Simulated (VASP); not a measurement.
# GaN (P6_3mc) in VASP: a series of runs

GaN is run at these levels: PBE; tasks: single point, relaxation of cell and atoms.

Everything below comes from runs of VASP 6.6.1. Logs are shortened: lines on timing, memory, paths and dates and some standing lists are left out, and cuts for length are marked.

**1. The cell of the first run**

Symmetry: P6_3mc, No. 186, hexagonal system. The conventional cell has a = 3.238 Å, b = 3.238 Å, c = 5.276 Å, α = 90.00°, β = 90.00°, γ = 120.00°. Within 2.6 Å of Ga (site symmetry 3m) lie 4 N at 1.98 to 1.99 Å. Within 2.6 Å of N (site symmetry 3m) lie 4 Ga at 1.98 to 1.99 Å.

**2. Single point, PBE**

File INCAR:

```
SYSTEM = GaN
PREC = Accurate
ENCUT = 520
EDIFF = 1E-6
ISMEAR = 0
SIGMA = 0.02
LREAL = .FALSE.
LASPH = .TRUE.
NELM = 100
ALGO = Normal
ISIF = 2
LWAVE = .FALSE.
LCHARG = .TRUE.
GGA = PE
LELF = .TRUE.
LVHAR = .TRUE.
NBANDS = 26
```

File KPOINTS:

```
regular mesh
0
G
  12 12 6
  0 0 0
```

File POSCAR:

```
GaN
1.0
    3.2380206627      0.0000000000      0.0000000000
   -1.6190103314      2.8042081519      0.0000000000
    0.0000000000      0.0000000000      5.2756059166
Ga N
2 2
Direct
    0.6666666667      0.3333333333      0.4991177970
    0.3333333333      0.6666666667      0.9991177970
    0.6666666667      0.3333333333      0.8758822030
    0.3333333333      0.6666666667      0.3758822030
```

Potentials or basis: VASP PAW PBE potentials, release 64 (Ga_d, N).

Command:

```bash
> cat potpaw_PBE.64/Ga_d/POTCAR potpaw_PBE.64/N/POTCAR > POTCAR
> mpirun -np 1 vasp_std > vasp.out
```

OUTCAR:

```text
SYSTEM = GaN
   PREC = Accurate
   ENCUT = 520
   EDIFF = 1E-6
   ISMEAR = 0
   LREAL = .FALSE.
   LASPH = .TRUE.
   NELM = 100
   ISIF = 2
   GGA = PE

 ion  position               nearest neighbor table
   1  0.667  0.333  0.499-   4 1.98   4 1.98   4 1.98   3 1.99
   2  0.333  0.667  0.999-   3 1.98   3 1.98   3 1.98   4 1.99
   3  0.667  0.333  0.876-   2 1.98   2 1.98   2 1.98   1 1.99
   4  0.333  0.667  0.376-   1 1.98   1 1.98   1 1.98   2 1.99

  LATTYP: Found a hexagonal cell.
 ALAT       =     3.2380206627
 C/A-ratio  =     1.6292687620

  Lattice vectors:

 A1 = (   3.2380206627,   0.0000000000,   0.0000000000)
 A2 = (  -1.6190103314,   2.8042081519,   0.0000000000)
 A3 = (   0.0000000000,   0.0000000000,   5.2756059166)

Analysis of symmetry for initial positions (statically):
=====================================================================
 Subroutine PRICEL returns:
 Original cell was already a primitive cell.

 Routine SETGRP: Setting up the symmetry group for a
 hexagonal supercell.

 Subroutine GETGRP returns: Found 12 space group operations
 (whereof  6 operations were pure point group operations)
 out of a pool of 24 trial point group operations.

The static configuration has the point symmetry C_3v.
 The point group associated with its full space group is C_6v.

Analysis of symmetry for dynamics (positions and initial velocities):
=====================================================================
 Subroutine PRICEL returns:
 Original cell was already a primitive cell.

 Routine SETGRP: Setting up the symmetry group for a
 hexagonal supercell.

 Subroutine GETGRP returns: Found 12 space group operations
 (whereof  6 operations were pure point group operations)
 out of a pool of 24 trial point group operations.

The dynamic configuration has the point symmetry C_3v.
 The point group associated with its full space group is C_6v.

 Subroutine INISYM returns: Found 12 space group operations
 (whereof  6 operations are pure point group operations),
 and found     1 'primitive' translations

----------------------------------------------------------------------------------------

                                     Primitive cell

  volume of cell :      47.9029

  direct lattice vectors                    reciprocal lattice vectors
     3.238020663  0.000000000  0.000000000     0.308830642  0.178303454  0.000000000
    -1.619010331  2.804208152  0.000000000     0.000000000  0.356606909  0.000000000
     0.000000000  0.000000000  5.275605917     0.000000000  0.000000000  0.189551687

  length of vectors
     3.238020663  3.238020663  5.275605917     0.356606909  0.356606909  0.189551687

  position of ions in fractional coordinates (direct lattice)
     0.666666667  0.333333333  0.499117797
     0.333333333  0.666666667  0.999117797
     0.666666667  0.333333333  0.875882203
     0.333333333  0.666666667  0.375882203

  ion indices of the primitive-cell ions
   primitive index   ion index
                 1           1
                 2           2
                 3           3
                 4           4

----------------------------------------------------------------------------------------

 KPOINTS: regular mesh

Automatic generation of k-mesh.
 Grid dimensions read from file:
 generate k-points for:   12   12    6

 Generating k-lattice:

  Cartesian coordinates                     Fractional coordinates (reciprocal lattice)
     0.025735887  0.014858621  0.000000000     0.083333333  0.000000000  0.000000000
     0.000000000  0.029717242  0.000000000     0.000000000  0.083333333  0.000000000
     0.000000000  0.000000000  0.031591948     0.000000000  0.000000000  0.166666667

  Length of vectors
     0.029717242  0.029717242  0.031591948

  Shift w.r.t. Gamma in fractional coordinates (k-lattice)
     0.000000000  0.000000000  0.000000000

 Subroutine IBZKPT returns following result:
 ===========================================

 Found     76 irreducible k-points:

 Following reciprocal coordinates:
            Coordinates               Weight
  0.000000  0.000000  0.000000      1.000000
  0.083333  0.000000  0.000000      6.000000
  0.166667  0.000000  0.000000      6.000000
  0.250000  0.000000  0.000000      6.000000
  0.333333  0.000000  0.000000      6.000000
  0.416667 -0.000000  0.000000      6.000000
[... 16 lines left out ...]
  0.250000  0.000000  0.166667     12.000000
  0.333333  0.000000  0.166667     12.000000
 [... further k-points ...]
   k-points           NKPTS =     76   k-points in BZ     NKDIM =     76   number of bands    NBANDS=     26
   number of dos      NEDOS =    301   number of ions     NIONS =      4
   total plane-waves  NPLWV =  23040
   dimension x,y,z NGX =    24 NGY =   24 NGZ =   40
   dimension x,y,z NGXF=    48 NGYF=   48 NGZF=   80
   ions per type =               2   2
   NGX,Y,Z   is equivalent  to a cutoff of  12.32, 12.32, 12.60 a.u.
   NGXF,Y,Z  is equivalent  to a cutoff of  24.64, 24.64, 25.21 a.u.
 SYSTEM =  GaN
   PREC   = accura    normal or accurate (medium, high low for compatibility)
   ISTART =      0    job   : 0-new  1-cont  2-samecut
   ICHARG =      2    charge: 1-file 2-atom 10-const
   ISPIN  =      1    spin polarized calculation?
   LNONCOLLINEAR =      F non collinear calculations
   LSORBIT =      F    spin-orbit coupling
   LASPH  =      T    aspherical Exc in radial PAW
   ENCUT  =  520.0 eV  38.22 Ry    6.18 a.u.   6.02  6.02  9.81*2*pi/ulx,y,z
   NELM   =    100;   NELMIN=  2; NELMDL= -5     # of ELM steps
   EDIFF  = 0.1E-05   stopping-criterion for ELM
   LREAL  =      F    real-space projection
   EDIFFG = 0.1E-04   stopping-criterion for IOM
   NSW    =      0    number of steps for IOM
   IBRION =     -1    ionic relax: 0-MD 1-quasi-New 2-CG
   NFREE  =      0    steps in history (QN), initial steepest desc. (CG)
   ISIF   =      2    stress and relaxation
   ISYM   =      2    0-nonsym 1-usesym 2-fastsym
   POTIM  = 0.5000    time-step for ionic-motion
   TEBEG  =    0.0;   TEEND  =   0.0 temperature during run
   PSTRESS=    0.0 pullay stress
   NELECT =      36.0000    total number of electrons
   NUPDOWN=      -1.0000    fix difference up-down
   EMIN   =  10.00;   EMAX   =-10.00  energy-range for DOS
   EFERMI =   0.00;   METHOD = LEGACY
   ISMEAR =     0;   SIGMA  =   0.02  broadening in eV -4-tet -1-fermi 0-gaus
   EFERMI_NEDOS =   21; number of points for ismear=-14 and -15
   IALGO  =     38    algorithm
   IMIX   =      4    mixing-type and parameters
     AMIX     =   0.40;   BMIX     =  1.00
     AMIX_MAG =   1.60;   BMIX_MAG =  1.00
  volume/ion in A,a.u.               =      11.98        80.82
  Fermi-wavevector in a.u.,A,eV,Ry     =   1.488407  2.812681 30.141725  2.215354
  Thomas-Fermi vector in A             =   2.601445
   LORBIT       =      0    0 simple, 1 ext, 2 COOP (PROOUT), +10 PAW based schemes
   GGA     = PE    functional components
   LHFCALC =     F    Hartree Fock is set to
   AEXX    =    0.0000 exact exchange contribution
   IVDW    =     0    specifies the selected vdW correction
   LEPSILON=     F    determine dielectric tensor
   LRPA    =     F    only Hartree local field effects (RPA)
 non-spin polarized calculation
 Gauss-broadening in eV      SIGMA  =   0.02
  energy-cutoff  :      520.00
  volume of cell :       47.90
 maximum number of plane-waves:      1320
   NGX = 13   NGY = 13   NGZ = 19

 number of electron      35.9999969 magnetization

 Free energy of the ion-electron system (eV)
  ---------------------------------------------------
  ext. energy  EPLUGINS =         0.00000000
  ---------------------------------------------------
  free energy    TOTEN  =       -24.32055602 eV

  energy without entropy =      -24.32055602  energy(sigma->0) =      -24.32055602

 E-fermi :   4.9348     XC(G=0): -11.4183

 val. band max:        4.8175859378   @ k =   0.0000   0.0000   0.0000
 cond. band min:       6.4105231295   @ k =   0.0000   0.0000   0.0000
 fundamental gap:      1.5929371917
 Fermi energy:         4.9347990940

 k-point     1 :       0.0000    0.0000    0.0000
  band No.  band energies     occupation
      1     -10.7680      2.00000
      2     -10.0068      2.00000
      3      -8.5948      2.00000
      4      -8.5811      2.00000
      5      -8.5811      2.00000
      6      -8.5285      2.00000
[... 18 lines left out ...]
     25      16.1689      0.00000
     26      16.1689      0.00000

 k-point     2 :       0.0833    0.0000    0.0000
  band No.  band energies     occupation
      1     -10.7063      2.00000
      2      -9.9924      2.00000
      3      -8.5891      2.00000
      4      -8.5723      2.00000
      5      -8.5567      2.00000
      6      -8.5216      2.00000
[... 18 lines left out ...]
     25      15.8270      0.00000
     26      16.3146      0.00000

 k-point     3 :       0.1667    0.0000    0.0000
  band No.  band energies     occupation
      1     -10.5409      2.00000
      2      -9.9574      2.00000
      3      -8.5679      2.00000
      4      -8.5509      2.00000
      5      -8.5062      2.00000
      6      -8.4842      2.00000
[... 18 lines left out ...]
     25      15.8378      0.00000
     26      16.6615      0.00000

 k-point     4 :       0.2500    0.0000    0.0000
  band No.  band energies     occupation
      1     -10.3300      2.00000
      2      -9.9199      2.00000
      3      -8.5460      2.00000
      4      -8.5299      2.00000
      5      -8.4704      2.00000
      6      -8.4403      2.00000
[... 18 lines left out ...]
     25      15.9694      0.00000
     26      17.1209      0.00000
[... 496 lines left out ...]
      1     -10.4792      2.00000
      2      -9.9715      2.00000
      3      -8.5645      2.00000
      4      -8.5480      2.00000
      5      -8.5111      2.00000
      6      -8.4901      2.00000
[... 18 lines left out ...]
     25      15.4598      0.00000
     26      16.4683      0.00000

 k-point    23 :       0.2500    0.0000    0.1667
  band No.  band energies     occupation
      1     -10.2820      2.00000
      2      -9.9273      2.00000
      3      -8.5461      2.00000
      4      -8.5243      2.00000
      5      -8.4819      2.00000
      6      -8.4466      2.00000
[... 18 lines left out ...]
     25      15.6033      0.00000
     26      16.9653      0.00000

 k-point    24 :       0.3333    0.0000    0.1667
  band No.  band energies     occupation
      1     -10.1167      2.00000
      2      -9.8954      2.00000
      3      -8.5376      2.00000
      4      -8.5106      2.00000
      5      -8.4583      2.00000
      6      -8.4050      2.00000
[... 18 lines left out ...]
     25      15.8652      0.00000
     26      17.5243      0.00000

 [... further k-points ...]
[... 5 lines left out ...]
  --------------------------------------------------------------------------------------
  -------------------------------------------------------------------------------------
  Total       -0.8529069     -0.8529069     -0.8486439      0.0000000      0.0000000      0.0000000
  in kB      -28.5265992    -28.5265992    -28.3840186      0.0000000      0.0000000      0.0000000
  external PRESSURE =     -28.4790723 kB  Pullay stress =       0.0000000 kB

 VOLUME and BASIS-vectors are now :
 -----------------------------------------------------------------------------
  energy-cutoff  :      520.00
  volume of cell :       47.90
      direct lattice vectors                 reciprocal lattice vectors
     3.238020663  0.000000000  0.000000000     0.308830642  0.178303454  0.000000000
    -1.619010331  2.804208152  0.000000000     0.000000000  0.356606909  0.000000000
     0.000000000  0.000000000  5.275605917     0.000000000  0.000000000  0.189551687

 POSITION                                       TOTAL-FORCE (eV/Angst)
 -----------------------------------------------------------------------------------
      1.61901      0.93474      2.63315        -0.000000      0.000000     -0.000627
     -0.00000      1.86947      5.27095         0.000000     -0.000000     -0.000627
      1.61901      0.93474      4.62081         0.000000      0.000000      0.000627
     -0.00000      1.86947      1.98301        -0.000000     -0.000000      0.000627
 -----------------------------------------------------------------------------------
    total drift:                               -0.000001     -0.000001     -0.000744

  FREE ENERGIE OF THE ION-ELECTRON SYSTEM (eV)
  ---------------------------------------------------
  free  energy   TOTEN  =       -24.3205560219 eV

  energy  without entropy=      -24.3205560219  energy(sigma->0) =      -24.32055602
```

It took 72 s on 1 thread of Intel Xeon Platinum 8259CL at 2.50GHz (Skylake/Cascade Lake), shared host; peak memory 0.21 GiB.

What came out:

- Free energy: -24.3206 eV
- Pressure: -2.8 GPa
- Band gap on the k mesh: 1.59 eV

Levels at points of the mesh, in eV from the valence-band top:
```tsv
k point	band 15	band 16	band 17	band 18	band 19	band 20	band 21	band 22
(0.00, 0.00, 0.00)	-0.97	-0.03	0.00	0.00	1.59	3.95	8.92	9.62
(0.50, 0.00, 0.00)	-3.98	-2.58	-2.06	-0.94	4.93	5.25	5.94	8.20
(0.00, 0.00, 0.50)	-0.50	-0.50	-0.50	-0.50	3.94	3.94	8.21	8.21
(0.50, 0.00, 0.50)	-1.83	-1.83	-1.79	-1.79	4.25	4.25	7.46	7.46
```

(Part 1 of 2 ends here.)
